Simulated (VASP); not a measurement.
Runs of VASP 6.6.1 on CrTeSe. The cell holds a slab with vacuum, 3 atoms: a = 3.367 Å, b = 3.367 Å, c = 30.271 Å, α = 90.00°, β = 90.00°, γ = 120.00°. 

| level | potentials or basis | spin | cutoff (eV) | gap on the mesh (eV) | largest force (eV/Å) |
| --- | --- | --- | --- | --- | --- |
| LDA | VASP PAW LDA potentials, release 64 (Cr_pv, Se, Te) | off | 400 | none | 0.41 |
| r2SCAN | VASP PAW PBE potentials, release 64 (Cr_pv, Se, Te) | off | 440 | 0.11 | 0.05 |
| PBE | VASP PAW PBE potentials, release 64 (Cr_pv, Se, Te) | non-collinear, zero start, SOC | 400 | - | 0.27 |
| PBE | VASP PAW PBE potentials, release 64 (Cr_pv, Se, Te) | off | 400 | (a) | 0.27 |

Alike in all rows: task single point; cell as given; k mesh 6 × 6 × 1; smearing fermi-dirac 0.02 eV.

Question: Estimate the missing entries.

Answer: (a) 0.03.

Caveats: spin-orbit coupling is left out, which moves the levels of the heavy elements (at least some runs); the PAW data sets were made with another functional, which shifts forces and pressure a little (at least some runs).

A k mesh can miss the band edges, and rows without SOC leave out spin-orbit coupling on Se, Te.

A gap of «none» marks levels without a gap at the run's occupations.

Wall times with 3 atoms in the input: LDA single point, 43 s; PBE single point, 51 s; r2SCAN single point, 2.2 min; PBE single point with spin-orbit coupling, 5.7 min. They ran on one MPI rank of Intel Xeon Platinum 8375C (Ice Lake). Launch command of the longest: `mpirun -np 1 vasp_ncl > vasp.out`. Each time covers all that its run computed. The hosts were shared with other jobs, which can slow a run.
